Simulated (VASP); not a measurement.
# In3Sb2As (Pmm2) in VASP: further runs

In3Sb2As is run at these levels: PBE; tasks: relaxation of cell and atoms, single point.

All numbers are computed with VASP 6.6.1; they aren't measurements. Logs are shortened: lines on timing, memory, paths and dates and some standing lists are left out, and cuts for length are marked.

## (1) The cell of the first run

The structure is orthorhombic, space group Pmm2 (No. 25). Conventional cell: a = 2.981 Å, b = 17.209 Å, c = 3.131 Å, α = 90.00°, β = 90.00°, γ = 90.00°. Within 3.9 Å of In (site symmetry mm2) lie 4 Sb at 2.97 to 3.71 Å and 4 In at 2.98 to 3.13 Å. In (site symmetry m) has 2 Sb at 2.97 to 3.71 Å and 2 As at 2.97 to 3.71 Å and 4 In at 2.98 to 3.13 Å within 3.9 Å. Within 3.9 Å of Sb (site symmetry m) lie 4 In at 2.97 to 3.71 Å and 4 Sb at 2.98 to 3.13 Å. Within 3.9 Å of As (site symmetry mm2) lie 4 In at 2.97 to 3.71 Å and 4 As at 2.98 to 3.13 Å.

## (2) Relaxation of cell and atoms, PBE

File INCAR:

```
ALGO     = Normal         # electronic algorithm
EDIFF    = 1E-6           # SCF threshold, eV
EDIFFG   = -0.04          # ionic threshold
ENCUT    = 600            # plane-wave cutoff, eV
GGA      = PE             # functional
IBRION   = 2              # ionic algorithm
ISIF     = 3              # what is computed and relaxed
ISMEAR   = 0              # smearing method
LASPH    = True           # aspherical terms in the spheres
LCHARG   = False          # write CHGCAR
LREAL    = False          # projectors in reciprocal space
LWAVE    = False          # write WAVECAR
NELM     = 80             # most SCF steps
NSW      = 90             # ionic steps
PREC     = Accurate       # precision mode
SIGMA    = 0.1            # smearing width, eV
```

File KPOINTS:

```
k-points
0
Gamma
  6 1 6
```

File POSCAR:

```
In3Sb2As
1.0
    2.9805661500      0.0000000000      0.0000000000
    0.0000000000     17.2094771100      0.0000000000
    0.0000000000      0.0000000000      3.1306666800
In Sb As
3 2 1
Direct
    0.0000000000      0.0000000000      0.0000000000
    0.0000000000      0.3333333300      0.0000000000
    0.0000000000      0.6666666700      0.0000000000
    0.0000000000      0.1666666700      0.7500000000
    0.0000000000      0.8333333300      0.7500000000
    0.0000000000      0.5000000000      0.7500000000
```

Potentials or basis: VASP PAW PBE potentials, release 64 (In_d, Sb, As).

On the command line:

```console
$ cat potpaw_PBE.64/In_d/POTCAR potpaw_PBE.64/Sb/POTCAR potpaw_PBE.64/As/POTCAR > POTCAR
$ mpirun -np 1 vasp_std > vasp.out
```

OUTCAR:

```text
EDIFF = 1E-6
   EDIFFG = -0.04
   ENCUT = 600
   GGA = PE
   IBRION = 2
   ISIF = 3
   ISMEAR = 0
   LASPH = True
   LREAL = False
   NELM = 80
   NSW = 90
   PREC = Accurate

 ion  position               nearest neighbor table
   1  0.000  0.000  0.000-   4 2.97   5 2.97   4 3.71   5 3.71
   2  0.000  0.333  0.000-   4 2.97   6 2.97   4 3.71
   3  0.000  0.667  0.000-   5 2.97   6 2.97   5 3.71
   4  0.000  0.167  0.750-   2 2.97   1 2.97   2 3.71   1 3.71
   5  0.000  0.833  0.750-   3 2.97   1 2.97   3 3.71   1 3.71
   6  0.000  0.500  0.750-   2 2.97   3 2.97

  LATTYP: Found a simple orthorhombic cell.
 ALAT       =     2.9805661500
 B/A-ratio  =     1.0503597379
 C/A-ratio  =     5.7738953755

  Lattice vectors:

 A1 = (  -2.9805661500,   0.0000000000,   0.0000000000)
 A2 = (   0.0000000000,   0.0000000000,   3.1306666800)
 A3 = (   0.0000000000,  17.2094771100,   0.0000000000)

Analysis of symmetry for initial positions (statically):
=====================================================================
 Subroutine PRICEL returns:
 Original cell was already a primitive cell.

 Routine SETGRP: Setting up the symmetry group for a
 simple orthorhombic supercell.

 Subroutine GETGRP returns: Found  4 space group operations
 (whereof  4 operations were pure point group operations)
 out of a pool of  8 trial point group operations.

The static configuration has the point symmetry C_2v.

Analysis of symmetry for dynamics (positions and initial velocities):
=====================================================================
 Subroutine PRICEL returns:
 Original cell was already a primitive cell.

 Routine SETGRP: Setting up the symmetry group for a
 simple orthorhombic supercell.

 Subroutine GETGRP returns: Found  4 space group operations
 (whereof  4 operations were pure point group operations)
 out of a pool of  8 trial point group operations.

The dynamic configuration has the point symmetry C_2v.

 Subroutine INISYM returns: Found  4 space group operations
 (whereof  4 operations are pure point group operations),
 and found     1 'primitive' translations

----------------------------------------------------------------------------------------

                                     Primitive cell

  volume of cell :     160.5844

  direct lattice vectors                    reciprocal lattice vectors
     2.980566150  0.000000000  0.000000000     0.335506729  0.000000000  0.000000000
     0.000000000 17.209477110  0.000000000     0.000000000  0.058107518  0.000000000
     0.000000000  0.000000000  3.130666680     0.000000000  0.000000000  0.319420782
[... 89 lines left out ...]
   ISIF   =      3    stress and relaxation
   ISYM   =      2    0-nonsym 1-usesym 2-fastsym
   POTIM  = 0.5000    time-step for ionic-motion
   TEBEG  =    0.0;   TEEND  =   0.0 temperature during run
   PSTRESS=    0.0 pullay stress
   NELECT =      54.0000    total number of electrons
   NUPDOWN=      -1.0000    fix difference up-down
   EMIN   =  10.00;   EMAX   =-10.00  energy-range for DOS
   EFERMI =   0.00;   METHOD = LEGACY
   ISMEAR =     0;   SIGMA  =   0.10  broadening in eV -4-tet -1-fermi 0-gaus
   EFERMI_NEDOS =   21; number of points for ismear=-14 and -15
   IALGO  =     38    algorithm
   IMIX   =      4    mixing-type and parameters
     AMIX     =   0.40;   BMIX     =  1.00
     AMIX_MAG =   1.60;   BMIX_MAG =  1.00
  volume/ion in A,a.u.               =      26.76       180.61
  Fermi-wavevector in a.u.,A,eV,Ry     =   1.138426  2.151314 17.633353  1.296015
  Thomas-Fermi vector in A             =   2.275131
   LORBIT       =      0    0 simple, 1 ext, 2 COOP (PROOUT), +10 PAW based schemes
   GGA     = PE    functional components
   LHFCALC =     F    Hartree Fock is set to
   AEXX    =    0.0000 exact exchange contribution
   IVDW    =     0    specifies the selected vdW correction
   LEPSILON=     F    determine dielectric tensor
   LRPA    =     F    only Hartree local field effects (RPA)
 conjugate gradient relaxation of ions
 non-spin polarized calculation
 Gauss-broadening in eV      SIGMA  =   0.10
  energy-cutoff  :      600.00
  volume of cell :      160.58
 maximum number of plane-waves:      5412
 NGX is ok and might be reduce to    24

--------------------------------------- Ionic step        1  -------------------------------------------

 number of electron      54.0000014 magnetization

 Free energy of the ion-electron system (eV)
  ---------------------------------------------------
  ext. energy  EPLUGINS =         0.00000000
  ---------------------------------------------------
  free energy    TOTEN  =       -20.07524011 eV

  energy without entropy =      -20.06766001  energy(sigma->0) =      -20.07145006

------------------------ aborting loop because EDIFF is reached ----------------------------------------

  FORCE on cell =-STRESS in cart. coord.  units (eV):
  Direction    XX          YY          ZZ          XY          YZ          ZX
  --------------------------------------------------------------------------------------
  -------------------------------------------------------------------------------------
  Total        0.9320626      5.7599636     -0.6817526      0.0000000      0.0000000      0.0000000
  in kB        9.2993456     57.4681284     -6.8019607      0.0000000      0.0000000      0.0000000
  external PRESSURE =      19.9885044 kB  Pullay stress =       0.0000000 kB
[... 101 lines left out ...]
  FREE ENERGIE OF THE ION-ELECTRON SYSTEM (eV)
  ---------------------------------------------------
  free  energy   TOTEN  =       -20.2573936723 eV

  energy  without entropy=      -20.2464036329  energy(sigma->0) =      -20.25189865

[... ionic steps 4 to 13 ...]

--------------------------------------- Ionic step       14  -------------------------------------------

 number of electron      54.0000006 magnetization

------------------------ aborting loop because EDIFF is reached ----------------------------------------
[... 75 lines left out ...]
--------------------------------------- Ionic step       16  -------------------------------------------

 number of electron      54.0000007 magnetization

 Free energy of the ion-electron system (eV)
  ---------------------------------------------------
  ext. energy  EPLUGINS =         0.00000000
  ---------------------------------------------------
  free energy    TOTEN  =       -20.33196105 eV

  energy without entropy =      -20.32408608  energy(sigma->0) =      -20.32802356

 E-fermi :   6.7804     XC(G=0):  -9.7899

 val. band max:        6.7538669620   @ k =   0.0000   0.0000   0.1667
 cond. band min:       6.8574314372   @ k =   0.5000   0.0000   0.5000
 fundamental gap:      0.1035644752
 Fermi energy:         6.7804180293

 k-point     1 :       0.0000    0.0000    0.0000
  band No.  band energies     occupation
      1      -8.5533      2.00000
      2      -8.4884      2.00000
      3      -8.4882      2.00000
      4      -8.2897      2.00000
      5      -8.2367      2.00000
      6      -8.2162      2.00000
[... 582 lines left out ...]
  FREE ENERGIE OF THE ION-ELECTRON SYSTEM (eV)
  ---------------------------------------------------
  free  energy   TOTEN  =       -20.3319610490 eV

  energy  without entropy=      -20.3240860800  energy(sigma->0) =      -20.32802356

 reached required accuracy - stopping structural energy minimisation
```

OSZICAR:

```text
N       E                     dE             d eps       ncg     rms          rms(c)
DAV:   1     0.499497414718E+03    0.49950E+03   -0.25733E+04  1024   0.205E+03
DAV:   2     0.312607004528E+02   -0.46824E+03   -0.46348E+03  1080   0.487E+02
DAV:   3    -0.180011469351E+02   -0.49262E+02   -0.48346E+02  1264   0.171E+02
[... 160 lines left out ...]
DAV:   4    -0.203320755776E+02    0.10742E-03   -0.71980E-04  1480   0.142E-01    0.639E-02
DAV:   5    -0.203319572842E+02    0.11829E-03   -0.47999E-04  1480   0.123E-01    0.204E-02
DAV:   6    -0.203319601574E+02   -0.28731E-05   -0.78735E-05  1168   0.489E-02    0.150E-02
DAV:   7    -0.203319614432E+02   -0.12858E-05   -0.86900E-06  1240   0.198E-02    0.572E-03
DAV:   8    -0.203319610490E+02    0.39417E-06   -0.10639E-06   664   0.102E-02
  16 F= -.20331961E+02 E0= -.20328024E+02  d E =-.226955E-02
```

CONTCAR:

```text
In3Sb2As
   1.00000000000000
     3.0026405601756272    0.0000000000000000    0.0000000000000000
     0.0000000000000000   18.1054656290105989    0.0000000000000000
     0.0000000000000000    0.0000000000000000    3.0519902622781547
  In              Sb              As
     3     2     1
Direct
     0.0000000000000000    0.0000000000000000    0.9978429956192565
     0.0000000000000000    0.3420844324950156    0.9896506559156394
     0.0000000000000000    0.6579155675049843    0.9896506559156394
     0.0000000000000000    0.1709337501915697    0.7540291770833661
     0.0000000000000000    0.8290662498084304    0.7540291770833661
     0.0000000000000000    0.5000000000000000    0.7647973383827326

  0.00000000E+00  0.00000000E+00  0.00000000E+00
  0.00000000E+00  0.00000000E+00  0.00000000E+00
  0.00000000E+00  0.00000000E+00  0.00000000E+00
  0.00000000E+00  0.00000000E+00  0.00000000E+00
  0.00000000E+00  0.00000000E+00  0.00000000E+00
  0.00000000E+00  0.00000000E+00  0.00000000E+00
```

Wall time 11 min (1 thread of Intel Xeon 6975P-C (Granite Rapids), shared host); peak memory 0.37 GiB.

What came out:

```
Free energy                           : -20.3320 eV
Relaxed volume                        : 27.65 Å³/atom
Relaxed cell                          : a = 3.003 Å, b = 18.105 Å, c = 3.052 Å, α = 90.00°, β = 90.00°, γ = 90.00°
Space group after relaxing (to 0.1 Å) : Pmm2 (No. 25)
Energy gained by relaxing             : 42.8 meV/atom
Ionic steps                           : 16
Pressure after relaxing               : 0.1 GPa
Largest force after relaxing          : 0.027 eV/Å
Band gap on the k mesh                : zero (bands 27 and 28 overlap by 4.66 eV)
```

Forces in eV/Å, atoms in the order of the input:
```
In   0.000  0.000 -0.027
In   0.000  0.009 -0.013
In   0.000 -0.009 -0.013
Sb   0.000 -0.009  0.025
Sb   0.000  0.009  0.025
As   0.000  0.000  0.003
```

Step by step:
| step | energy change (eV) | largest force (eV/Å) | pressure (GPa) | volume (Å³) |
| --- | --- | --- | --- | --- |
| 1 | 0.0000 | 0.6587 | 2.00 | 160.58 |
| 2 | -0.1765 | 0.3614 | -0.60 | 168.35 |
| 3 | -0.1822 | 0.3066 | -1.14 | 170.51 |
| 4 | -0.2204 | 0.2129 | -0.29 | 167.49 |
| 5 | -0.2204 | 0.2112 | -0.25 | 167.46 |
| 6 | -0.2298 | 0.1836 | 0.06 | 166.18 |
| 7 | -0.2338 | 0.1460 | 0.45 | 164.63 |
| 8 | -0.2404 | 0.1137 | 0.24 | 165.38 |
| 9 | -0.2428 | 0.1118 | -0.26 | 167.13 |
| 10 | -0.2441 | 0.1124 | -0.12 | 166.50 |
| 11 | -0.2505 | 0.0970 | -0.13 | 166.69 |
| 12 | -0.2531 | 0.0837 | -0.15 | 166.89 |
| 13 | -0.2544 | 0.0677 | 0.07 | 166.14 |
| 14 | -0.2545 | 0.0644 | 0.12 | 166.00 |
| 15 | -0.2556 | 0.0470 | 0.12 | 165.97 |
| 16 | -0.2567 | 0.0274 | 0.11 | 165.92 |

Final structure:
```
In Sb As
1.0
     3.00264    0.00000    0.00000
     0.00000   18.10547    0.00000
     0.00000    0.00000    3.05199
In Sb As
3 2 1
Direct
  0.00000 0.00000 0.99784
  0.00000 0.34208 0.98965
  0.00000 0.65792 0.98965
  0.00000 0.17093 0.75403
  0.00000 0.82907 0.75403
  0.00000 0.50000 0.76480
```

Levels at points of the mesh, in eV from the Fermi level:
```tsv
k point	band 23	band 24	band 25	band 26	band 27	band 28	band 29	band 30	band 31	band 32
(0.00, 0.00, 0.00)	-2.61	-2.51	1.63	1.66	2.69	3.05	4.14	4.14	4.57	4.65
(0.50, 0.00, 0.00)	-4.70	-3.39	-2.55	-2.52	-2.44	-1.83	0.19	0.26	2.88	4.00
(0.00, 0.00, 0.50)	-4.56	-3.30	-2.88	-2.87	-2.24	-1.97	0.29	0.34	1.82	3.24
(0.50, 0.00, 0.50)	-2.98	-2.98	-1.65	-1.20	0.08	0.11	0.16	0.19	0.22	0.38
```

Caveat: the k points lie up to 0.35 Å⁻¹ apart in the final cell, too coarse for converged energies and pressures of a metal; spin-orbit coupling is left out, which moves the levels of the heavy elements.

## (3) Single point, PBE

This run uses another cell than the first one, of 27.98 Å³/atom.

File INCAR:

```
PREC = Accurate ; ENCUT = 520
EDIFF = 1E-7 ; ISMEAR = 0
SIGMA = 0.1 ; LREAL = False
LASPH = True ; NELM = 60
ALGO = Normal ; ISIF = 2
LWAVE = False ; LCHARG = False
GGA = PE ; NBANDS = 36
```

File KPOINTS:

```
regular mesh
0
Gamma
  12 2 12
```

File POSCAR:

```
In3Sb2As
1.0
    3.0367415895      0.0000000000      0.0000000000
    0.0000000000     18.1566376512      0.0000000000
    0.0000000000      0.0000000000      3.0453149013
In Sb As
3 2 1
Direct
    0.0000000000      0.0000000000      0.8706229466
    0.0000000000      0.3444723838      0.9357307047
    0.0000000000      0.6555276162      0.9357307047
    0.0000000000      0.1712536696      0.8747186835
    0.0000000000      0.8287463304      0.8747186835
    0.0000000000      0.5000000000      0.7584782770
```

Potentials or basis: VASP PAW PBE potentials, release 64 (In_d, Sb, As).

On the command line:

```console
$ cat potpaw_PBE.64/In_d/POTCAR potpaw_PBE.64/Sb/POTCAR potpaw_PBE.64/As/POTCAR > POTCAR
$ mpirun -np 1 vasp_std > vasp.out
```

Run time: 5.8 min. Hardware: 1 thread of Intel Xeon 6975P-C (Granite Rapids), shared host; peak memory 0.64 GiB.

The run converged. Its results:

* Free energy: -20.0626 eV
* Pressure: 0.0 GPa
* Band gap on the k mesh: zero (bands 27 and 28 overlap by 4.73 eV)

Forces in eV/Å, atoms in the order of the input:
```
In   0.000  0.000  0.000
In   0.000 -0.002  0.000
In   0.000  0.002  0.000
Sb   0.000  0.000  0.001
Sb   0.000  0.000  0.001
As   0.000  0.000 -0.001
```

Levels at points of the mesh, in eV from the Fermi level:
| k point | band 24 | band 25 | band 26 | band 27 | band 28 | band 29 | band 30 | band 31 |
| --- | --- | --- | --- | --- | --- | --- | --- | --- |
| (0.00, 0.00, 0.00) | -2.17 | 1.99 | 2.03 | 3.15 | 3.20 | 4.48 | 4.57 | 4.57 |
| (0.50, 0.00, 0.00) | -3.20 | -2.25 | -2.23 | -2.20 | -1.47 | 0.39 | 0.47 | 3.17 |
| (0.00, 0.50, 0.00) | -0.77 | 0.37 | 3.13 | 3.20 | 3.95 | 4.38 | 4.48 | 4.57 |
| (0.50, 0.50, 0.00) | -3.80 | -2.43 | -1.88 | -1.60 | -1.26 | -1.16 | 1.79 | 3.29 |
| (0.00, 0.00, 0.50) | -3.09 | -2.52 | -2.22 | -2.05 | -1.53 | 0.44 | 0.51 | 2.90 |
| (0.50, 0.00, 0.50) | -2.51 | -1.55 | -1.11 | -0.08 | 0.50 | 0.53 | 0.55 | 0.58 |
| (0.00, 0.50, 0.50) | -3.64 | -2.57 | -1.96 | -1.68 | -1.13 | -1.08 | 1.69 | 3.25 |
| (0.50, 0.50, 0.50) | -2.50 | -1.61 | -0.84 | -0.49 | 0.35 | 0.36 | 0.81 | 0.81 |

Caveat: spin-orbit coupling is left out, which moves the levels of the heavy elements.

The gap in the log of VASP goes by the Fermi energy; the results here count the filled bands.